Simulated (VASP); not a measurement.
# MgMo (L11 type) (R-3m) in VASP: a series of runs

Runs on MgMo (L11 type). Level: PBEsol. Tasks: electric field gradients.

Program: VASP 6.6.1. These are calculated values, not measurements. Logs are shortened: lines on timing, memory, paths and dates and some standing lists are left out, and cuts for length are marked.

**1. The cell of the first run**

The structure is trigonal, space group R-3m (No. 166). Conventional cell: a = 2.816 Å, b = 2.816 Å, c = 14.629 Å, α = 90.00°, β = 90.00°, γ = 120.00°. Within 3.7 Å of Mg (site symmetry -3m) lie 6 Mg at 2.82 Å and 6 Mo at 2.93 Å. Mo (site symmetry -3m) has 6 Mo at 2.82 Å and 6 Mg at 2.93 Å within 3.7 Å.

**2. Electric field gradients, PBEsol**

Contents of INCAR:

```
SYSTEM = MgMo
PREC = Accurate
ENCUT = 520
EDIFF = 1E-8
ISMEAR = -1
SIGMA = 0.03
LREAL = .False.
LASPH = .True.
NELM = 60
ALGO = Normal
ISIF = 2
LWAVE = .False.
LCHARG = .False.
GGA = PS
LEFG = .True.
NBANDS = 15
```

Contents of KPOINTS:

```
regular mesh
0
Gamma
  10 10 10
  0 0 0
```

Contents of POSCAR:

```
MgMo
1.0
    1.4078522622     -0.8128238825      4.8762299416
    0.0000000000      1.6256477651      4.8762299416
   -1.4078522622     -0.8128238825      4.8762299416
Mg Mo
1 1
Direct
    0.0000000000      0.0000000000      0.0000000000
    0.5000000000      0.5000000000      0.5000000000
```

Potentials or basis: VASP PAW PBE potentials, release 64 (Mg, Mo_sv).

On the command line:

```
cat potpaw_PBE.64/Mg/POTCAR potpaw_PBE.64/Mo_sv/POTCAR > POTCAR
mpirun -np 1 vasp_std > vasp.out
```

OUTCAR:

```text
SYSTEM = MgMo
   PREC = Accurate
   ENCUT = 520
   EDIFF = 1E-8
   ISMEAR = -1
   LREAL = .False.
   LASPH = .True.
   NELM = 60
   ISIF = 2
   GGA = PS

 ion  position               nearest neighbor table
   1  0.000  0.000  0.000-   2 2.93   2 2.93   2 2.93   2 2.93   2 2.93   2 2.93
   2  0.500  0.500  0.500-   1 2.93   1 2.93   1 2.93   1 2.93   1 2.93   1 2.93

  LATTYP: Found a trigonal (rhomboedric) cell.
 ALAT       =     5.1400728691
 COS(alpha) =     0.8499604994

  Lattice vectors:

 A1 = (   1.4078522622,  -0.8128238825,   4.8762299416)
 A2 = (   0.0000000000,   1.6256477651,   4.8762299416)
 A3 = (  -1.4078522622,  -0.8128238825,   4.8762299416)

Analysis of symmetry for initial positions (statically):
=====================================================================
 Subroutine PRICEL returns:
 Original cell was already a primitive cell.

 Routine SETGRP: Setting up the symmetry group for a
 trigonal (rhombohedral) supercell.

 Subroutine GETGRP returns: Found 12 space group operations
 (whereof 12 operations were pure point group operations)
 out of a pool of 12 trial point group operations.

The static configuration has the point symmetry D_3d.

Analysis of symmetry for dynamics (positions and initial velocities):
=====================================================================
 Subroutine PRICEL returns:
 Original cell was already a primitive cell.

 Routine SETGRP: Setting up the symmetry group for a
 trigonal (rhombohedral) supercell.

 Subroutine GETGRP returns: Found 12 space group operations
 (whereof 12 operations were pure point group operations)
 out of a pool of 12 trial point group operations.

The dynamic configuration has the point symmetry D_3d.

 Subroutine INISYM returns: Found 12 space group operations
 (whereof 12 operations are pure point group operations),
 and found     1 'primitive' translations

----------------------------------------------------------------------------------------

                                     Primitive cell

  volume of cell :      33.4803

  direct lattice vectors                    reciprocal lattice vectors
     1.407852262 -0.812823883  4.876229942     0.355150901 -0.205046469  0.068358822
     0.000000000  1.625647765  4.876229942     0.000000000  0.410092937  0.068358822
    -1.407852262 -0.812823883  4.876229942    -0.355150901 -0.205046469  0.068358822

  length of vectors
     5.140072869  5.140072869  5.140072869     0.415751303  0.415751303  0.415751303

  position of ions in fractional coordinates (direct lattice)
     0.000000000  0.000000000  0.000000000
     0.500000000  0.500000000  0.500000000

  ion indices of the primitive-cell ions
   primitive index   ion index
                 1           1
                 2           2

----------------------------------------------------------------------------------------

 KPOINTS: regular mesh

Automatic generation of k-mesh.
 Grid dimensions read from file:
 generate k-points for:   10   10   10

 Generating k-lattice:

  Cartesian coordinates                     Fractional coordinates (reciprocal lattice)
     0.035515090 -0.020504647  0.006835882     0.100000000 -0.000000000 -0.000000000
     0.000000000  0.041009294  0.006835882     0.000000000  0.100000000  0.000000000
    -0.035515090 -0.020504647  0.006835882    -0.000000000 -0.000000000  0.100000000

  Length of vectors
     0.041575130  0.041575130  0.041575130

  Shift w.r.t. Gamma in fractional coordinates (k-lattice)
     0.000000000  0.000000000  0.000000000

 Subroutine IBZKPT returns following result:
 ===========================================

 Found    116 irreducible k-points:

 Following reciprocal coordinates:
            Coordinates               Weight
  0.000000  0.000000  0.000000      1.000000
  0.100000  0.000000  0.000000      6.000000
  0.200000  0.000000  0.000000      6.000000
  0.300000  0.000000  0.000000      6.000000
  0.400000  0.000000  0.000000      6.000000
  0.500000  0.000000  0.000000      3.000000
[... 16 lines left out ...]
  0.300000  0.300000  0.000000      6.000000
  0.400000  0.300000  0.000000     12.000000
 [... further k-points ...]
   k-points           NKPTS =    116   k-points in BZ     NKDIM =    116   number of bands    NBANDS=     15
   number of dos      NEDOS =    301   number of ions     NIONS =      2
   total plane-waves  NPLWV =  64000
   dimension x,y,z NGX =    40 NGY =   40 NGZ =   40
   dimension x,y,z NGXF=    80 NGYF=   80 NGZF=   80
   ions per type =               1   1
   NGX,Y,Z   is equivalent  to a cutoff of  12.94, 12.94, 12.94 a.u.
   NGXF,Y,Z  is equivalent  to a cutoff of  25.87, 25.87, 25.87 a.u.
 SYSTEM =  MgMo
   PREC   = accura    normal or accurate (medium, high low for compatibility)
   ISTART =      0    job   : 0-new  1-cont  2-samecut
   ICHARG =      2    charge: 1-file 2-atom 10-const
   ISPIN  =      1    spin polarized calculation?
   LNONCOLLINEAR =      F non collinear calculations
   LSORBIT =      F    spin-orbit coupling
   LASPH  =      T    aspherical Exc in radial PAW
   ENCUT  =  520.0 eV  38.22 Ry    6.18 a.u.   9.56  9.56  9.56*2*pi/ulx,y,z
   NELM   =     60;   NELMIN=  2; NELMDL= -5     # of ELM steps
   EDIFF  = 0.1E-07   stopping-criterion for ELM
   LREAL  =      F    real-space projection
   EDIFFG = 0.1E-06   stopping-criterion for IOM
   NSW    =      0    number of steps for IOM
   IBRION =     -1    ionic relax: 0-MD 1-quasi-New 2-CG
   NFREE  =      0    steps in history (QN), initial steepest desc. (CG)
   ISIF   =      2    stress and relaxation
   ISYM   =      2    0-nonsym 1-usesym 2-fastsym
   POTIM  = 0.5000    time-step for ionic-motion
   TEBEG  =    0.0;   TEEND  =   0.0 temperature during run
   PSTRESS=    0.0 pullay stress
   NELECT =      16.0000    total number of electrons
   NUPDOWN=      -1.0000    fix difference up-down
   EMIN   =  10.00;   EMAX   =-10.00  energy-range for DOS
   EFERMI =   0.00;   METHOD = LEGACY
   ISMEAR =    -1;   SIGMA  =   0.03  broadening in eV -4-tet -1-fermi 0-gaus
   EFERMI_NEDOS =   21; number of points for ismear=-14 and -15
   IALGO  =     38    algorithm
   IMIX   =      4    mixing-type and parameters
     AMIX     =   0.40;   BMIX     =  1.00
     AMIX_MAG =   1.60;   BMIX_MAG =  1.00
  volume/ion in A,a.u.               =      16.74       112.97
  Fermi-wavevector in a.u.,A,eV,Ry     =   1.279927  2.418711 22.289240  1.638213
  Thomas-Fermi vector in A             =   2.412384
   LORBIT       =      0    0 simple, 1 ext, 2 COOP (PROOUT), +10 PAW based schemes
   GGA     = PS    functional components
   LHFCALC =     F    Hartree Fock is set to
   AEXX    =    0.0000 exact exchange contribution
   IVDW    =     0    specifies the selected vdW correction
   LEPSILON=     F    determine dielectric tensor
   LRPA    =     F    only Hartree local field effects (RPA)
 non-spin polarized calculation
  energy-cutoff  :      520.00
  volume of cell :       33.48
 maximum number of plane-waves:       914
 NGX is ok and might be reduce to    40

 number of electron      15.9999999 magnetization

 Free energy of the ion-electron system (eV)
  ---------------------------------------------------
  ext. energy  EPLUGINS =         0.00000000
  ---------------------------------------------------
  free energy    TOTEN  =       -12.51606050 eV

  energy without entropy =      -12.50973564  energy(sigma->0) =      -12.51289807

 E-fermi :   7.4473     XC(G=0): -11.3699

 val. band max:        7.4372335173   @ k =  -0.2000   0.3000   0.1000
 cond. band min:       7.4597685584   @ k =   0.5000   0.4000   0.1000
 fundamental gap:      0.0225350410
 Fermi energy:         7.4472950146

 k-point     1 :       0.0000    0.0000    0.0000
  band No.  band energies     occupation
      1     -53.0867      2.00000
      2     -27.2661      2.00000
      3     -26.5863      2.00000
      4     -26.5863      2.00000
      5       0.0814      2.00000
      6       3.7896      2.00000
      7       6.6615      2.00000
      8       7.2727      1.99409
      9       7.2727      1.99409
     10       9.7022      0.00000
     11       9.7022      0.00000
     12      11.3985      0.00000
     13      21.3453      0.00000
     14      22.4444      0.00000
     15      23.4162      0.00000

 k-point     2 :       0.1000    0.0000    0.0000
  band No.  band energies     occupation
      1     -53.0719      2.00000
      2     -27.2507      2.00000
      3     -26.6896      2.00000
      4     -26.6098      2.00000
      5       0.3731      2.00000
      6       4.1053      2.00000
      7       6.3679      2.00000
      8       6.9829      2.00000
      9       7.5890      0.01759
     10       9.5921      0.00000
     11       9.9224      0.00000
     12      11.5664      0.00000
     13      20.3033      0.00000
     14      22.1662      0.00000
     15      22.4925      0.00000

 k-point     3 :       0.2000    0.0000    0.0000
  band No.  band energies     occupation
      1     -53.0329      2.00000
      2     -27.2105      2.00000
      3     -26.9549      2.00000
      4     -26.6711      2.00000
      5       1.1936      2.00000
      6       4.7503      2.00000
      7       5.7972      2.00000
      8       6.5767      2.00000
      9       8.4911      0.00000
     10       9.3175      0.00000
     11      10.2726      0.00000
     12      12.1286      0.00000
     13      17.1246      0.00000
     14      20.9317      0.00000
     15      21.6652      0.00000
[... 343 lines left out ...]
 k-point    23 :       0.3000    0.3000    0.0000
  band No.  band energies     occupation
      1     -52.9843      2.00000
      2     -27.2727      2.00000
      3     -27.1605      2.00000
      4     -26.7458      2.00000
      5       2.5301      2.00000
      6       4.5592      2.00000
      7       5.3276      2.00000
      8       7.3955      1.69772
      9       9.0363      0.00000
     10       9.0848      0.00000
     11       9.8153      0.00000
     12      14.6162      0.00000
     13      15.2538      0.00000
     14      18.5578      0.00000
     15      19.7479      0.00000

 k-point    24 :       0.4000    0.3000    0.0000
  band No.  band energies     occupation
      1     -52.9569      2.00000
      2     -27.4037      2.00000
      3     -27.1321      2.00000
      4     -26.8333      2.00000
      5       3.3178      2.00000
      6       4.6182      2.00000
      7       5.3940      2.00000
      8       7.5329      0.10890
      9       8.2467      0.00000
     10       9.2457      0.00000
     11      11.0800      0.00000
     12      13.8332      0.00000
     13      16.1285      0.00000
     14      17.3782      0.00000
     15      17.5147      0.00000

 [... further k-points ...]
[... 5 lines left out ...]
  --------------------------------------------------------------------------------------
  -------------------------------------------------------------------------------------
  Total        0.0908794      0.0908794     -0.1216866     -0.0000000     -0.0000000      0.0000000
  in kB        4.3489752      4.3489752     -5.8232348     -0.0000000     -0.0000000      0.0000000
  external PRESSURE =       0.9582385 kB  Pullay stress =       0.0000000 kB

 VOLUME and BASIS-vectors are now :
 -----------------------------------------------------------------------------
  energy-cutoff  :      520.00
  volume of cell :       33.48
      direct lattice vectors                 reciprocal lattice vectors
     1.407852262 -0.812823883  4.876229942     0.355150901 -0.205046469  0.068358822
     0.000000000  1.625647765  4.876229942     0.000000000  0.410092937  0.068358822
    -1.407852262 -0.812823883  4.876229942    -0.355150901 -0.205046469  0.068358822

 POSITION                                       TOTAL-FORCE (eV/Angst)
 -----------------------------------------------------------------------------------
      0.00000      0.00000      0.00000        -0.000000     -0.000000      0.000000
      0.00000      0.00000      7.31434         0.000000      0.000000     -0.000000
 -----------------------------------------------------------------------------------
    total drift:                                0.000000      0.000000      0.000000

  FREE ENERGIE OF THE ION-ELECTRON SYSTEM (eV)
  ---------------------------------------------------
  free  energy   TOTEN  =       -12.5160604987 eV

  energy  without entropy=      -12.5097356418  energy(sigma->0) =      -12.51289807

 Electric field gradients (V/A^2)
---------------------------------------------------------------------
 ion       V_xx      V_yy      V_zz      V_xy      V_xz      V_yz
---------------------------------------------------------------------
   1       6.526     6.526   -13.052    -0.000     0.000    -0.000
   2     -53.321   -53.321   106.641     0.000    -0.000    -0.000
---------------------------------------------------------------------

 Electric field gradients after diagonalization (V/A^2)
 (convention: |V_zz| > |V_xx| > |V_yy|)
----------------------------------------------------------------------
 ion       V_xx      V_yy      V_zz     asymmetry (V_yy - V_xx)/ V_zz
----------------------------------------------------------------------
   1       6.526     6.526   -13.052       0.000
   2     -53.321   -53.321   106.641       0.000
----------------------------------------------------------------------

           NMR quadrupolar parameters

 Cq : quadrupolar parameter    Cq=e*Q*V_zz/h
 eta: asymmetry parameters     (V_yy - V_xx)/ V_zz
 Q  : nuclear electric quadrupole moment in mb (millibarn)
----------------------------------------------------------------------
 ion       Cq(MHz)       eta       Q (mb)
----------------------------------------------------------------------
   1      -0.032       0.000       1.000
   2       0.258       0.000       1.000
----------------------------------------------------------------------
```

Run time: 98 s. Hardware: 1 thread of Intel Xeon 8481C, shared host; peak memory 0.28 GiB.

Results:

```
Free energy                             : -12.5161 eV
Pressure                                : 0.1 GPa
Band gap on the k mesh                  : zero (bands 8 and 9 overlap by 1.46 eV)
Largest electric field gradient by atom : Mg -13.1; Mo +106.6 V/Å²
```

Electric field gradients, principal values (V/Å²):
```csv
atom,least,middle,greatest (by size)
1 Mg,6.526,6.526,-13.052
2 Mo,-53.321,-53.321,106.641
```

Caveat: without QUAD_EFG the Cq values of the log hold for a quadrupole moment of 1 mb, not for the nuclei; the PAW data sets were made with another functional, which shifts forces and pressure a little.

**3. Electric field gradients, PBEsol**

Contents of INCAR:

```
ALGO     = Normal         # electronic algorithm
EDIFF    = 1E-8           # SCF threshold, eV
ENCUT    = 520            # plane-wave cutoff, eV
GGA      = PS             # functional
ISIF     = 2              # what is computed and relaxed
ISMEAR   = -1             # smearing method
LASPH    = True           # aspherical terms in the spheres
LCHARG   = False          # write CHGCAR
LEFG     = True         
LREAL    = False          # projectors in reciprocal space
LWAVE    = False          # write WAVECAR
NBANDS   = 15             # bands
NELM     = 100            # most SCF steps
PREC     = Accurate       # precision mode
SIGMA    = 0.03           # smearing width, eV
```

Contents of KPOINTS:

```
k-points
0
Gamma
  6 6 6
```

POSCAR is that of step 2.

Potentials or basis: VASP PAW PBE potentials, release 64 (Mg, Mo_sv).

On the command line:

```
cat potpaw_PBE.64/Mg/POTCAR potpaw_PBE.64/Mo_sv/POTCAR > POTCAR
mpirun -np 1 vasp_std > vasp.out
```

OUTCAR:

```text
EDIFF = 1E-8
   ENCUT = 520
   GGA = PS
   ISIF = 2
   ISMEAR = -1
   LASPH = True
   LREAL = False
   NELM = 100
   PREC = Accurate

 ion  position               nearest neighbor table
   1  0.000  0.000  0.000-   2 2.93   2 2.93   2 2.93   2 2.93   2 2.93   2 2.93
   2  0.500  0.500  0.500-   1 2.93   1 2.93   1 2.93   1 2.93   1 2.93   1 2.93

  LATTYP: Found a trigonal (rhomboedric) cell.
 ALAT       =     5.1400728691
 COS(alpha) =     0.8499604994

  Lattice vectors:

 A1 = (   1.4078522622,  -0.8128238825,   4.8762299416)
 A2 = (   0.0000000000,   1.6256477651,   4.8762299416)
 A3 = (  -1.4078522622,  -0.8128238825,   4.8762299416)

[... 644 lines left out ...]

  energy  without entropy=      -12.4249171706  energy(sigma->0) =      -12.43048287

 Electric field gradients (V/A^2)
---------------------------------------------------------------------
 ion       V_xx      V_yy      V_zz      V_xy      V_xz      V_yz
---------------------------------------------------------------------
   1       6.694     6.694   -13.388    -0.000     0.000    -0.000
   2     -54.232   -54.232   108.463    -0.000    -0.000    -0.000
---------------------------------------------------------------------

 Electric field gradients after diagonalization (V/A^2)
 (convention: |V_zz| > |V_xx| > |V_yy|)
----------------------------------------------------------------------
 ion       V_xx      V_yy      V_zz     asymmetry (V_yy - V_xx)/ V_zz
----------------------------------------------------------------------
   1       6.694     6.694   -13.388       0.000
   2     -54.232   -54.232   108.463       0.000
----------------------------------------------------------------------

           NMR quadrupolar parameters

 Cq : quadrupolar parameter    Cq=e*Q*V_zz/h
 eta: asymmetry parameters     (V_yy - V_xx)/ V_zz
 Q  : nuclear electric quadrupole moment in mb (millibarn)
----------------------------------------------------------------------
 ion       Cq(MHz)       eta       Q (mb)
----------------------------------------------------------------------
   1      -0.032       0.000       1.000
   2       0.262       0.000       1.000
----------------------------------------------------------------------
```

stdout:

```text
POSCAR found type information on POSCAR MgMo
 POSCAR found :  2 types and       2 ions
 scaLAPACK will be used
 -----------------------------------------------------------------------------
|                                                                             |
|                                                                             |
|     You enforced a specific xc type in the INCAR file but a different       |
|     I HOPE YOU KNOW WHAT YOU ARE DOING!                                     |
|                                                                             |
 -----------------------------------------------------------------------------

 LDA part: xc-table for (Slater+PW92), standard interpolation
 POSCAR, INCAR and KPOINTS ok, starting setup
 FFT: planning ... GRIDC
 FFT: planning ... GRID_SOFT
 FFT: planning ... GRID
 WAVECAR not read
 entering main loop
ion   1

ion   2
```

It took 17 s on 1 thread of Intel Xeon 8481C, shared host; peak memory 0.24 GiB.

What came out:

```
Free energy                             : -12.4360 eV
Pressure                                : 0.7 GPa
Band gap on the k mesh                  : zero (bands 8 and 9 overlap by 1.12 eV)
Largest electric field gradient by atom : Mg -13.4; Mo +108.5 V/Å²
```

Stress tensor (GPa, compression positive):
```
 1.26  0.00  0.00
 0.00  1.26  0.00
 0.00  0.00 -0.49
```

Electric field gradients, principal values (V/Å²):
```csv
atom,least,middle,greatest (by size)
1 Mg,6.694,6.694,-13.388
2 Mo,-54.232,-54.232,108.463
```

Caveat: the k points lie up to 0.44 Å⁻¹ apart, too coarse for converged energies and pressures of a metal; without QUAD_EFG the Cq values of the log hold for a quadrupole moment of 1 mb, not for the nuclei; the PAW data sets were made with another functional, which shifts forces and pressure a little.

The gap in the log of VASP goes by the Fermi energy; the results here count the filled bands.